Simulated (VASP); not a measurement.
## Ag: single point with PBE

Crystal: Ag.

```
Ag
1.0
     0.00000    2.07359    2.07359
     2.07359    0.00000    2.07359
     2.07359    2.07359    0.00000
Ag
1
Direct
  0.00000 0.00000 0.00000
```

```yaml
Program: VASP 6.6.1
Task: single point
Functional: PBE
Potentials_or_basis: VASP PAW PBE potentials, release 64 (Ag)
Cutoff: 520 eV
k_mesh: 18 × 18 × 18
Occupations: gaussian, width 0.1 eV
Spin: no spin polarisation
```

```
Pressure               : -0.1 GPa
Band gap on the k mesh : zero (an odd number of electrons rules out a gap without spin polarisation)
```

Levels at points of the mesh, in eV from the Fermi level:
| k point | band 4 | band 5 | band 6 | band 7 | band 8 | band 9 |
| --- | --- | --- | --- | --- | --- | --- |
| (0.00, 0.00, 0.00) | -4.62 | -3.66 | -3.66 | 15.95 | 19.26 | 19.26 |
| (0.50, 0.00, 0.00) | -2.93 | -2.93 | -0.25 | 3.39 | 15.18 | 17.44 |
| (0.50, 0.50, 0.00) | -2.74 | -2.74 | 1.68 | 6.43 | 10.47 | 10.47 |

Run time: 10 s on 1 thread of Intel(R) Xeon(R) 6975P-C (Granite Rapids), with other jobs on the host, peak memory 0.17 GiB.
